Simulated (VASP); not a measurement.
A run of VASP 6.6.1 is set up as follows.

File INCAR:

```
SYSTEM = Si
PREC = Accurate
ENCUT = 500
EDIFF = 1E-8
ISMEAR = 0
SIGMA = 0.01
LREAL = .False.
LASPH = .True.
NELM = 120
ALGO = Normal
ISIF = 2
LWAVE = .False.
LCHARG = .True.
GGA = PE
IBRION = 8
NSW = 1
GGA_COMPAT = .False.
```

KPOINTS

```
Automatic mesh
0
Gamma
  3 3 3
  0 0 0
```

File POSCAR:

```
Si
1.0
    0.0000000000      2.7135600000      2.7135600000
    2.7135600000      0.0000000000      2.7135600000
    2.7135600000      2.7135600000      0.0000000000
Si
2
Direct
    0.7500000000      0.7500000000      0.7500000000
    0.5000000000      0.5000000000      0.5000000000
```

Potentials or basis: VASP PAW PBE potentials, release 64 (Si).

Run with:

```console
$ cat potpaw_PBE.64/Si/POTCAR > POTCAR
$ mpirun -np 1 vasp_std > vasp.out
```

Task: Predict the highest phonon frequency at Γ.

Result: 538 cm⁻¹.

Phonon frequencies in cm⁻¹ (negative: imaginary):
```csv
q point,frequencies
"(0.000, 0.000, 0.000)",0 0 0 538 538 538
```

Caveat: the k points lie up to 0.67 Å⁻¹ apart; the cell stands under pressure or tension, which shifts response properties.

The PBE phonon run behind this took 19 s of wall time on one MPI rank of Intel Xeon (Emerald Rapids). The host was shared with other jobs, which can slow a run.
